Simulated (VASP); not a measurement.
The system is NaMoO3.

```
Na Mo O
1.0
     3.94888    0.00000    0.00000
     0.00000    3.94888    0.00000
     0.00000    0.00000    3.94888
Na Mo O
1 1 3
Direct
  0.50000 0.50000 0.50000
  0.01266 0.01266 0.00000
  0.50000 0.00000 0.00000
  0.00000 0.50000 0.00000
  0.00000 0.00000 0.50000
```

* Program: VASP 6.6.1
* Task: relaxation of the atoms
* Functional: LDA
* Potentials or basis: VASP PAW LDA potentials, release 64 (Na_pv, Mo_sv, O)
* Cutoff: 520 eV
* k mesh: 4 × 4 × 4
* Occupations: methfessel-paxton, width 0.15 eV
* Spin: no spin polarisation

At the start: pressure -14.9 GPa; volume 12.32 Å³/atom.

Problem. How do energy, volume and symmetry change on relaxing?

Solution. Over 6 steps the energy falls by 5.5 meV/atom at a fixed cell; space group Amm2 (No. 38, to 0.1 Å) before, Pm-3m (No. 221, to 0.1 Å).

Step by step:
| step | energy change (eV) | largest force (eV/Å) | pressure (GPa) |
| --- | --- | --- | --- |
| 1 | 0.0000 | 0.7698 | -14.85 |
| 2 | -0.0244 | 0.2477 | -15.30 |
| 3 | -0.0270 | 0.0688 | -15.37 |
| 4 | -0.0270 | 0.0706 | -15.38 |
| 5 | -0.0274 | 0.0158 | -15.38 |
| 6 | -0.0274 | 0.0087 | -15.38 |

Final structure:
```yaml
crystal:
  lattice:
    - [3.94888, 0.00000, 0.00000]
    - [0.00000, 3.94888, 0.00000]
    - [0.00000, 0.00000, 3.94888]
  atoms:
    - { symbol: Na, position: [0.50106, 0.50106, 0.50000] }
    - { symbol: Mo, position: [0.00265, 0.00265, 0.00000] }
    - { symbol: O, position: [0.50294, 0.00317, 0.00000] }
    - { symbol: O, position: [0.00317, 0.50294, 0.00000] }
    - { symbol: O, position: [0.00285, 0.00285, 0.50000] }
```

Caveat: the k points lie up to 0.40 Å⁻¹ apart, too coarse for converged energies and pressures of a metal; an odd number of electrons without spin polarisation forces a metal; a magnetic or distorted state may lie lower.

The LDA relaxation behind this (5 atoms in its input) took 88 s of wall time on one MPI rank of Intel Xeon 8481C. Launch command: `mpirun -np 1 vasp_std > vasp.out`. The host was shared with other jobs.
